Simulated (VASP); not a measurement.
Wanted: the native input for a VASP 6.6.1 run.

| Quantity | Value |
| --- | --- |
| Task | single point |
| Functional | r2SCAN |
| Potentials or basis | VASP PAW PBE potentials, release 64 (B, Al, P) |
| Cutoff | 550 eV |
| k mesh | 6 × 6 × 6 |
| Occupations | gaussian, width 0.01 eV |
| Spin | no spin polarisation |
| Dipole correction | no |
| Further INCAR settings | ALGO = Normal; EDIFF = 1e-06; NBANDS = 16 |

AlBP2:

```
CELL_PARAMETERS angstrom
1.76468 1.01884 5.95041
-1.76468 1.01884 5.95041
0.00000 -2.03768 5.95041
ATOMIC_POSITIONS crystal
B 0.99794 0.99794 0.99794
Al 0.49873 0.49873 0.49873
P 0.36594 0.36594 0.36594
P 0.88739 0.88739 0.88739
```

The input as run:

POSCAR

```
AlBP2
1.0
    1.7646833262      1.0188403934      5.9504098107
   -1.7646833262      1.0188403934      5.9504098107
    0.0000000000     -2.0376807868      5.9504098107
B Al P
1 1 2
Direct
    0.9979405364     -0.0020594636     -0.0020594636
    0.4987257358      0.4987257358      0.4987257358
    0.3659441995      0.3659441995      0.3659441995
    0.8873895281      0.8873895281      0.8873895281
```

INCAR.step1

```
SYSTEM = AlBP2
PREC = Accurate
ENCUT = 550
ISMEAR = 0
SIGMA = 0.01
LREAL = .FALSE.
LASPH = .TRUE.
NELM = 120
NBANDS = 16
GGA = PE
ALGO = Normal
EDIFF = 1E-5
LWAVE = .TRUE.
LCHARG = .FALSE.
GGA_COMPAT = .FALSE.
```

INCAR.step2

```
SYSTEM = AlBP2
PREC = Accurate
ENCUT = 550
EDIFF = 1E-6
ISMEAR = 0
SIGMA = 0.01
LREAL = .FALSE.
LASPH = .TRUE.
NELM = 120
ALGO = Normal
ISIF = 2
LWAVE = .FALSE.
LCHARG = .FALSE.
METAGGA = R2SCAN
LMIXTAU = .TRUE.
NBANDS = 16
ISTART = 1
GGA_COMPAT = .FALSE.
```

KPOINTS

```
regular mesh
0
G
  6 6 6
  0 0 0
```

Potentials or basis: VASP PAW PBE potentials, release 64 (B, Al, P).

Run with:

```bash
$ cat potpaw_PBE.64/B/POTCAR potpaw_PBE.64/Al/POTCAR potpaw_PBE.64/P/POTCAR > POTCAR
$ cp INCAR.step1 INCAR
$ mpirun -np 1 vasp_std > vasp.out
$ cp INCAR.step2 INCAR
$ mpirun -np 1 vasp_std > vasp.out
```

It gave:

```
Pressure               : -0.3 GPa
Largest force          : 0.027 eV/Å
Band gap on the k mesh : 1.03 eV (least direct gap 1.81 eV)
```

Caveat: the PAW data sets were made with another functional, which shifts forces and pressure a little.

Run time: 3.8 min on 1 thread of Intel Xeon 8481C, on a shared host, peak memory 0.37 GiB.
